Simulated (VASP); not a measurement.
# SrCl2 (Fm-3m) in VASP: notebook

SrCl2 is run at these levels: LDA, RPBE; tasks: relaxation of cell and atoms, single point.

Everything below comes from runs of VASP 6.6.1. Logs are shortened: lines on timing, memory, paths and dates and some standing lists are left out, and cuts for length are marked.

**1. The cell of the first run**

It takes space group Fm-3m (No. 225, cubic). The conventional cell has a = 6.977 Å, b = 6.977 Å, c = 6.977 Å, α = 90.00°, β = 90.00°, γ = 90.00°. Within 4.0 Å of Sr (site symmetry m-3m) lie 8 Cl at 3.02 Å. Cl (site symmetry -43m) has 4 Sr at 3.02 Å and 6 Cl at 3.49 Å within 4.0 Å.

**2. Relaxation of cell and atoms, LDA**

INCAR

```
PREC = Accurate ; ENCUT = 500
EDIFF = 1E-7 ; ISMEAR = 0
SIGMA = 0.01 ; LREAL = False
LASPH = True ; NELM = 120
ALGO = Normal ; ISIF = 3
LWAVE = False ; LCHARG = False
IBRION = 2 ; NSW = 80
EDIFFG = -0.02 ; GGA_COMPAT = False
NELMIN = 4
```

KPOINTS

```
regular mesh
0
Gamma
  4 4 4
```

POSCAR

```
SrCl2
1.0
    0.0000000000      3.4883500000      3.4883500000
    3.4883500000      0.0000000000      3.4883500000
    3.4883500000      3.4883500000      0.0000000000
Sr Cl
1 2
Direct
    0.0000000000      0.0000000000      0.0000000000
    0.2500000000      0.2500000000      0.2500000000
    0.7500000000      0.7500000000      0.7500000000
```

Potentials or basis: VASP PAW LDA potentials, release 64 (Sr_sv, Cl).

The run is started by

```sh
> cat potpaw_LDA.64/Sr_sv/POTCAR potpaw_LDA.64/Cl/POTCAR > POTCAR
> mpirun -np 1 vasp_std > vasp.out
```

OUTCAR:

```text
PREC = Accurate
   ENCUT = 500
   EDIFF = 1E-7
   ISMEAR = 0
   LREAL = False
   LASPH = True
   NELM = 120
   ISIF = 3
   IBRION = 2
   NSW = 80
   EDIFFG = -0.02
   NELMIN = 4

 ion  position               nearest neighbor table
   1  0.000  0.000  0.000-   3 3.02   3 3.02   3 3.02   2 3.02   3 3.02   2 3.02   2 3.02   2 3.02

   2  0.250  0.250  0.250-   1 3.02   1 3.02   1 3.02   1 3.02
   3  0.750  0.750  0.750-   1 3.02   1 3.02   1 3.02   1 3.02

  LATTYP: Found a face centered cubic cell.
 ALAT       =     6.9767000000

  Lattice vectors:

 A1 = (   0.0000000000,   3.4883500000,   3.4883500000)
 A2 = (   3.4883500000,   0.0000000000,   3.4883500000)
 A3 = (   3.4883500000,   3.4883500000,   0.0000000000)

Analysis of symmetry for initial positions (statically):
=====================================================================
 Subroutine PRICEL returns:
 Original cell was already a primitive cell.

 Routine SETGRP: Setting up the symmetry group for a
 face centered cubic supercell.

 Subroutine GETGRP returns: Found 48 space group operations
 (whereof 48 operations were pure point group operations)
 out of a pool of 48 trial point group operations.

The static configuration has the point symmetry O_h .

Analysis of symmetry for dynamics (positions and initial velocities):
=====================================================================
 Subroutine PRICEL returns:
 Original cell was already a primitive cell.

 Routine SETGRP: Setting up the symmetry group for a
 face centered cubic supercell.

 Subroutine GETGRP returns: Found 48 space group operations
 (whereof 48 operations were pure point group operations)
 out of a pool of 48 trial point group operations.

The dynamic configuration has the point symmetry O_h .

 Subroutine INISYM returns: Found 48 space group operations
 (whereof 48 operations are pure point group operations),
 and found     1 'primitive' translations

----------------------------------------------------------------------------------------

                                     Primitive cell

  volume of cell :      84.8966
[... 131 lines left out ...]
  Total       -1.4546624     -1.4546624     -1.4546624     -0.0000000     -0.0000000     -0.0000000
  in kB      -27.4525466    -27.4525466    -27.4525466     -0.0000000     -0.0000000     -0.0000000
  external PRESSURE =     -27.4525466 kB  Pullay stress =       0.0000000 kB

 VOLUME and BASIS-vectors are now :
 -----------------------------------------------------------------------------
  energy-cutoff  :      500.00
  volume of cell :       84.90
      direct lattice vectors                 reciprocal lattice vectors
     0.000000000  3.488350000  3.488350000    -0.143334241  0.143334241  0.143334241
     3.488350000  0.000000000  3.488350000     0.143334241 -0.143334241  0.143334241
     3.488350000  3.488350000  0.000000000     0.143334241  0.143334241 -0.143334241

 POSITION                                       TOTAL-FORCE (eV/Angst)
 -----------------------------------------------------------------------------------
      0.00000      0.00000      0.00000         0.000000      0.000000      0.000000
      1.74418      1.74418      1.74418        -0.000000     -0.000000     -0.000000
      5.23252      5.23252      5.23252         0.000000      0.000000      0.000000
 -----------------------------------------------------------------------------------
    total drift:                                0.000000      0.000000      0.000000

  FREE ENERGIE OF THE ION-ELECTRON SYSTEM (eV)
  ---------------------------------------------------
  free  energy   TOTEN  =       -14.0252443519 eV

  energy  without entropy=      -14.0252443519  energy(sigma->0) =      -14.02524435

--------------------------------------- Ionic step        2  -------------------------------------------

 number of electron      23.9999997 magnetization

 Free energy of the ion-electron system (eV)
  ---------------------------------------------------
  ext. energy  EPLUGINS =         0.00000000
  ---------------------------------------------------
  free energy    TOTEN  =       -14.07976669 eV

  energy without entropy =      -14.07976669  energy(sigma->0) =      -14.07976669

 E-fermi :   0.5155     XC(G=0):  -9.1038

 val. band max:        0.4571909044   @ k =   0.5000   0.5000   0.0000
 cond. band min:       5.5570657004   @ k =   0.5000   0.5000   0.0000
 fundamental gap:      5.0998747960
 Fermi energy:         0.5154553015

 k-point     1 :       0.0000    0.0000    0.0000
  band No.  band energies     occupation
      1     -32.0284      2.00000
      2     -14.1653      2.00000
      3     -14.1653      2.00000
      4     -14.1653      2.00000
      5     -13.0150      2.00000
      6     -11.9731      2.00000
[... 129 lines left out ...]
      3     -14.4898      2.00000
      4     -14.2171      2.00000
      5     -12.1219      2.00000
      6     -12.1219      2.00000
[... 8 lines left out ...]
     15       7.6284      0.00000
     16       7.6284      0.00000

------------------------ aborting loop because EDIFF is reached ----------------------------------------

  FORCE on cell =-STRESS in cart. coord.  units (eV):
  Direction    XX          YY          ZZ          XY          YZ          ZX
  --------------------------------------------------------------------------------------
  -------------------------------------------------------------------------------------
  Total       -0.0379257     -0.0379257     -0.0379257      0.0000000     -0.0000000     -0.0000000
  in kB       -0.7684115     -0.7684115     -0.7684115      0.0000000     -0.0000000     -0.0000000
  external PRESSURE =      -0.7684115 kB  Pullay stress =       0.0000000 kB

 VOLUME and BASIS-vectors are now :
 -----------------------------------------------------------------------------
  energy-cutoff  :      500.00
  volume of cell :       79.08
      direct lattice vectors                 reciprocal lattice vectors
    -0.000000000  3.406749616  3.406749616    -0.146767464  0.146767464  0.146767464
     3.406749616 -0.000000000  3.406749616     0.146767464 -0.146767464  0.146767464
     3.406749616  3.406749616 -0.000000000     0.146767464  0.146767464 -0.146767464

 POSITION                                       TOTAL-FORCE (eV/Angst)
 -----------------------------------------------------------------------------------
     -0.00000      3.40675      3.40675         0.000000     -0.000000      0.000000
      1.70337      1.70337      1.70337        -0.000000     -0.000000     -0.000000
      5.11012      5.11012      5.11012         0.000000      0.000000      0.000000
 -----------------------------------------------------------------------------------
    total drift:                               -0.000000     -0.000000      0.000000

  FREE ENERGIE OF THE ION-ELECTRON SYSTEM (eV)
  ---------------------------------------------------
  free  energy   TOTEN  =       -14.0797666908 eV

  energy  without entropy=      -14.0797666908  energy(sigma->0) =      -14.07976669

 reached required accuracy - stopping structural energy minimisation
```

OSZICAR:

```text
N       E                     dE             d eps       ncg     rms          rms(c)
DAV:   1     0.147504708180E+03    0.14750E+03   -0.11612E+04   256   0.132E+03
DAV:   2    -0.574054134561E+01   -0.15325E+03   -0.15093E+03   352   0.246E+02
DAV:   3    -0.140185347483E+02   -0.82780E+01   -0.82718E+01   336   0.628E+01
[... 17 lines left out ...]
DAV:   5    -0.140794513424E+02   -0.33603E-02   -0.86862E-03   456   0.445E-01    0.254E-01
DAV:   6    -0.140797602447E+02   -0.30890E-03   -0.35799E-04   376   0.137E-01    0.460E-02
DAV:   7    -0.140797656679E+02   -0.54232E-05   -0.33861E-05   432   0.418E-02    0.160E-02
DAV:   8    -0.140797666197E+02   -0.95181E-06   -0.20614E-06   384   0.132E-02    0.377E-03
DAV:   9    -0.140797666908E+02   -0.71068E-07   -0.46287E-08   280   0.155E-03
   2 F= -.14079767E+02 E0= -.14079767E+02  d E =-.545223E-01
```

Wall time 15 s (1 thread of Intel Xeon 8481C, shared host); peak memory 0.18 GiB.

Results:

```
Free energy                           : -14.0798 eV
Relaxed volume                        : 26.36 Å³/atom
Relaxed cell                          : a = 4.818 Å, b = 4.818 Å, c = 4.818 Å, α = 60.00°, β = 60.00°, γ = 60.00°
Space group after relaxing (to 0.1 Å) : Fm-3m (No. 225)
Energy gained by relaxing             : 18.2 meV/atom
Ionic steps                           : 2
Pressure after relaxing               : -0.1 GPa
Band gap on the k mesh                : 5.10 eV
```

Step by step:
```
step  energy change (eV)  largest force (eV/Å)  pressure (GPa)  volume (Å³)
   1              0.0000                0.0000           -2.75        84.90
   2             -0.0545                0.0000           -0.08        79.08
```

Final structure:
```
Sr Cl
1.0
     0.00000    3.40675    3.40675
     3.40675    0.00000    3.40675
     3.40675    3.40675    0.00000
Sr Cl
1 2
Direct
  0.00000 0.00000 0.00000
  0.25000 0.25000 0.25000
  0.75000 0.75000 0.75000
```

Levels at points of the mesh, in eV from the valence-band top:
```
           k point  band 10  band 11  band 12  band 13  band 14  band 15
(0.00, 0.00, 0.00)    -0.38    -0.38    -0.38     5.15     5.77     5.77
(0.50, 0.00, 0.00)    -1.51    -1.18    -1.18     6.48     6.48     7.53
(0.50, 0.50, 0.00)    -0.48    -0.48     0.00     5.10     7.00     7.51
```

A k mesh can miss the band edges. As with any semilocal functional, this LDA gap is likely too small.

**3. Single point, RPBE**

This run uses another cell than the first one, of 30.84 Å³/atom.

INCAR

```
SYSTEM = SrCl2
PREC = Accurate ; ENCUT = 500
EDIFF = 1E-6 ; ISMEAR = 0
SIGMA = 0.01 ; LREAL = .False.
LASPH = .True. ; NELM = 120
ALGO = Normal ; ISIF = 2
LWAVE = .False. ; LCHARG = .True.
GGA = RP ; LELF = .True.
LVHAR = .True. ; NBANDS = 19
GGA_COMPAT = .False.
```

KPOINTS

```
Automatic mesh
0
Gamma
  4 4 4
  0 0 0
```

POSCAR

```
SrCl2
1.0
    0.0000000000      3.5897271004      3.5897271004
    3.5897271004      0.0000000000      3.5897271004
    3.5897271004      3.5897271004      0.0000000000
Sr Cl
1 2
Direct
    0.0000000000      0.0000000000      0.0000000000
    0.2500000000      0.2500000000      0.2500000000
    0.7500000000      0.7500000000      0.7500000000
```

Potentials or basis: VASP PAW PBE potentials, release 64 (Sr_sv, Cl).

The run is started by

```sh
> cat potpaw_PBE.64/Sr_sv/POTCAR potpaw_PBE.64/Cl/POTCAR > POTCAR
> mpirun -np 1 vasp_std > vasp.out
```

It took 42 s on 1 thread of Intel Xeon 8481C, shared host; peak memory 0.24 GiB.

It converged, with:

| Quantity | Value |
| --- | --- |
| Free energy | -12.1528 eV |
| Pressure | 0.1 GPa |
| Band gap on the k mesh | 5.34 eV (least direct gap 5.63 eV) |

Levels at points of the mesh, in eV from the valence-band top:
```
           k point  band 8  band 9  band 10  band 11  band 12  band 13  band 14  band 15  band 16  band 17
(0.00, 0.00, 0.00)   -1.81   -1.81    -0.30    -0.30    -0.30     5.34     6.26     6.26     8.85     8.85
(0.50, 0.00, 0.00)   -1.31   -1.30    -1.13    -0.92    -0.92     6.77     6.77     7.30     8.03     8.29
(0.50, 0.50, 0.00)   -1.65   -1.65    -0.33    -0.33     0.00     5.75     6.92     7.50     7.80     7.80
```

Caveat: the PAW data sets were made with another functional, which shifts forces and pressure a little. A k mesh can miss the band edges.
